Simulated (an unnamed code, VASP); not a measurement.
PPt: VASP beside the unnamed code

Contents of POSCAR:

```
PPt
1.0
    0.0000000000      2.6616641766      2.6616641766
    2.6616641766      0.0000000000      2.6616641766
    2.6616641766      2.6616641766      0.0000000000
Pt P
1 1
Direct
   -0.0150281919      0.0150281919      0.0150281919
    0.2500000000      0.2500000000      0.2500000000
```

Contents of INCAR.step1:

```
SYSTEM = PPt
ALGO = Normal ; EDIFF = 1E-4
ENCUT = 520 ; GGA = PE
ISMEAR = 0 ; LASPH = .True.
LCHARG = .False. ; LREAL = .False.
LWAVE = .True. ; NBANDS = 14
NELM = 100 ; PREC = Accurate
SIGMA = 0.05
```

INCAR.step2

```
SYSTEM = PPt
ALGO = Normal ; EDIFF = 1E-6
ENCUT = 520 ; ISIF = 2
ISMEAR = 0 ; ISTART = 1
LASPH = .True. ; LCHARG = .True.
LELF = .True. ; LMIXTAU = .True.
LREAL = .False. ; LVHAR = .True.
LWAVE = .False. ; METAGGA = R2SCAN
NBANDS = 14 ; NELM = 100
PREC = Accurate ; SIGMA = 0.05
```

File KPOINTS:

```
k-points
0
Gamma
  12 12 12
  0 0 0
```

Input for the unnamed code:

```yaml
crystal:
  lattice:
    - [0.0, 2.6616641766, 2.6616641766]
    - [2.6616641766, 0.0, 2.6616641766]
    - [2.6616641766, 2.6616641766, 0.0]
  atoms:
    - { symbol: Pt, position: [-0.0150281919, 0.0150281919, 0.0150281919] }
    - { symbol: P, position: [0.25, 0.25, 0.25] }
basis:
  ecutwfc: 500
  ecutrho_ratio: 4
kpoints:
  mp_grid: { grid: [12, 12, 12] }
hamiltonian:
  xc: r2scan
scf:
  occupations: { method: gaussian, width: 0.05 }
output:
  forces: true
  stress: true
  eigenvalues: true
  write_density: true
  write_potential: true
  elf: true
  volumetric_format: npy
```

Alike in both runs: task single point; functional r2SCAN; k mesh 12 × 12 × 12; occupations gaussian, width 0.05 eV; no spin polarisation.

|  | VASP | unnamed code |
| --- | --- | --- |
| version | VASP 6.6.1 | unnamed code |
| potentials or method | VASP PAW PBE potentials, release 64 (Pt, P), cutoff 520 eV | scalar-relativistic, plane waves, PAW |
| valence electrons in the cell | 15 | 23 |

The unnamed code gave:

| Property | Result |
| --- | --- |
| gap on the k mesh at the Fermi level (eV) | none |
| pressure (GPa) | 0.5 |
| traceless stress, the component that is largest in VASP (GPa) | 4.16 |
| rms of the force components (eV/Å) | 0.505 |

**Question.** Which values does VASP return?

**Answer.** gap on the k mesh at the Fermi level (eV): none; pressure (GPa): 0.4; traceless stress, the component that is largest in VASP (GPa): 4.17; rms of the force components (eV/Å): 0.507.

VASP's potentials were made for PBE, not for r2SCAN. Atom by atom the forces differ by 0.002 eV/Å (rms over components). A gap of «none» marks a metal or a gap that the smearing closes. VASP's potentials hold 15 valence electrons a cell and the unnamed code's 23, so a difference there can come from the potentials and not from the codes.

Neither program's run includes spin-orbit coupling.

Time and hardware:

|  | VASP | unnamed code |
| --- | --- | --- |
| wall time | not given | 18 s |
| run on | 1 core | 2 threads |
| processor | Intel Xeon Platinum 8488C (Sapphire Rapids) | Arm Neoverse V2 |
| launch command | `mpirun -np 1 vasp_std > vasp.out` | `dft run input.yaml --threads 2 --pin off --max-ram 2662MiB --backend cpu --events-out ev --progress --plain --runs-dir out` |

Each time is that of a single run on a shared host, so it is rough. A time includes anything else that the run computed. The unnamed code was a development build. These times show the scale of the cost.
